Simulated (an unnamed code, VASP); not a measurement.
One calculation of AlN, two programs

```
CELL_PARAMETERS angstrom
3.11305 0.00000 0.00000
0.00000 4.40252 0.00000
0.00000 0.00000 32.67836
ATOMIC_POSITIONS crystal
Al 0.00000 0.04101 0.22047
Al 0.50000 0.49814 0.26039
Al 0.00000 0.99815 0.30985
Al 0.50000 0.49702 0.35698
Al 0.00000 0.99754 0.40477
Al 0.50000 0.49742 0.45236
Al 0.00000 0.99745 0.50000
Al 0.50000 0.49742 0.54764
Al 0.00000 0.99754 0.59523
Al 0.50000 0.49702 0.64302
Al 0.00000 0.99815 0.69015
Al 0.50000 0.49814 0.73961
Al 0.00000 0.04101 0.77953
N 0.50000 0.23882 0.21466
N 0.00000 0.74411 0.26156
N 0.50000 0.24851 0.30933
N 0.00000 0.74708 0.35713
N 0.50000 0.24741 0.40473
N 0.00000 0.74736 0.45237
N 0.50000 0.24741 0.50000
N 0.00000 0.74736 0.54763
N 0.50000 0.24741 0.59527
N 0.00000 0.74708 0.64287
N 0.50000 0.24851 0.69067
N 0.00000 0.74411 0.73844
N 0.50000 0.23882 0.78534
```

Alike in both runs: functional PBE; k mesh 5 × 4 × 1; occupations gaussian, width 0.03 eV; no spin polarisation.

The unnamed code relaxed the structure, and its values are those at the end. VASP's run is a single point on that final structure, the one shown.

|  | VASP | unnamed code |
| --- | --- | --- |
| version | VASP 6.6.1 | unnamed code |
| potentials or method | VASP PAW PBE potentials, release 64 (Al, N) | scalar-relativistic, plane waves, PAW |
| plane-wave cutoff (eV) | 520 | 420 |
| valence electrons in the cell | 104 | 104 |

|  | VASP | unnamed code | unnamed code less VASP |
| --- | --- | --- | --- |
| gap on the k mesh at the Fermi level (eV) | 2.75 | 2.76 | +0.011 |
| least direct gap on the mesh (eV) | 3.02 | 3.03 | +0.006 |
| rms of the force components (eV/Å) | 0.010 | 0.010 | +0.0002 |

The unnamed code's warnings: vacuum density over bound.

Time and hardware:

|  | unnamed code | VASP |
| --- | --- | --- |
| wall time | 5.6 s | not given |
| run on | 2 threads | 1 core |
| processor | AMD EPYC 7R13 (Zen 3) | virtual AMD Turin |
| GPUs | 1 NVIDIA H100 GPU | none |
| launch command | not recorded | `mpirun -np 1 vasp_std > vasp.out` |

Each time is that of a single run on a shared host, so it is rough. The unnamed code's time covers its whole relaxation, of 5 steps. The unnamed code was a development build. These times show the scale of the cost.
